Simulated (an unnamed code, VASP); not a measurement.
# One calculation of ZnSe, two programs

```
Zn Se
1.0
     0.00000    2.80220    2.80220
     2.80220    0.00000    2.80220
     2.80220    2.80220    0.00000
Zn Se
1 1
Direct
  0.00000 0.00000 0.00000
  0.25000 0.25000 0.25000
```

Alike in both runs: task single point; functional LDA; k mesh 8 × 8 × 8; no spin polarisation.

```csv
,VASP,unnamed code
version,VASP 6.6.1,unnamed code
potentials or method,"VASP PAW LDA potentials, release 64 (Zn, Se)","scalar-relativistic, plane waves, PAW"
plane-wave cutoff (eV),500,420
occupations,"gaussian, width 0.01 eV",fixed
valence electrons in the cell,18,28
```

|  | VASP | unnamed code | unnamed code less VASP |
| --- | --- | --- | --- |
| gap on the k mesh at the Fermi level (eV) | 1.21 | 1.17 | -0.039 |
| least direct gap on the mesh (eV) | 1.21 | 1.17 | -0.039 |
| pressure (GPa) | -1.0 | -1.4 | -0.34 |

LDA's correlation is that of Perdew and Zunger in VASP and of Perdew and Wang (1992) in the unnamed code. VASP's potentials hold 18 valence electrons a cell and the unnamed code's 28, so a difference there can come from the potentials and not from the codes.

Time and hardware:

|  | VASP | unnamed code |
| --- | --- | --- |
| wall time | not given | 0.66 s |
| run on | 1 core | 4 threads |
| processor | Intel Xeon 8259CL | Arm Neoverse V2 |
| launch command | `mpirun -np 1 vasp_std > vasp.out` | `dft run input.yaml --threads 4 --pin off --max-ram 10240MiB --backend cpu --events-out ev --progress --plain --runs-dir out` |

Each run was timed once on a shared host, so it is rough. A time includes anything else that the run computed. The unnamed code was a development build. These times show the scale of the cost.
